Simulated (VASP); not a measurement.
Input of a VASP 6.6.1 run:

INCAR

```
  ALGO = Normal
  EDIFF = 1E-6
  ENCUT = 520
  GGA = CA
  ISIF = 2
  ISMEAR = 0
  LASPH = True
  LCHARG = False
  LREAL = False
  LWAVE = False
  NBANDS = 11
  NELM = 80
  PREC = Accurate
  SIGMA = 0.05
```

Contents of KPOINTS:

```
k-points
0
Gamma
  6 6 8
```

File POSCAR:

```
Sr
1.0
   11.1381641507      0.0000000000      0.0000000000
   -5.5690820754      9.6459331061      0.0000000000
    0.0000000000      0.0000000000      4.3024153091
Sr
1
Direct
    0.0000000000      0.0000000000      0.0000000000
```

Potentials or basis: VASP PAW LDA potentials, release 64 (Sr_sv).

Launch:

```sh
$ cat potpaw_LDA.64/Sr_sv/POTCAR > POTCAR
$ mpirun -np 1 vasp_std > vasp.out
```

**Question.** Estimate the pressure.

**Answer.** 0.0 GPa.

**Question.** Estimate the band gap on the k mesh.

**Answer.** 0.39 eV.

Stress tensor (GPa, compression positive):
```
0.00 0.00 0.00
0.00 0.00 0.00
0.00 0.00 0.13
```

 A k mesh can miss the band edges.

Time and hardware: the LDA single point behind this took 2.3 min (wall time) on one MPI rank of Intel Xeon Platinum 8559C (Emerald Rapids). The host was shared with other jobs, which can slow a run.
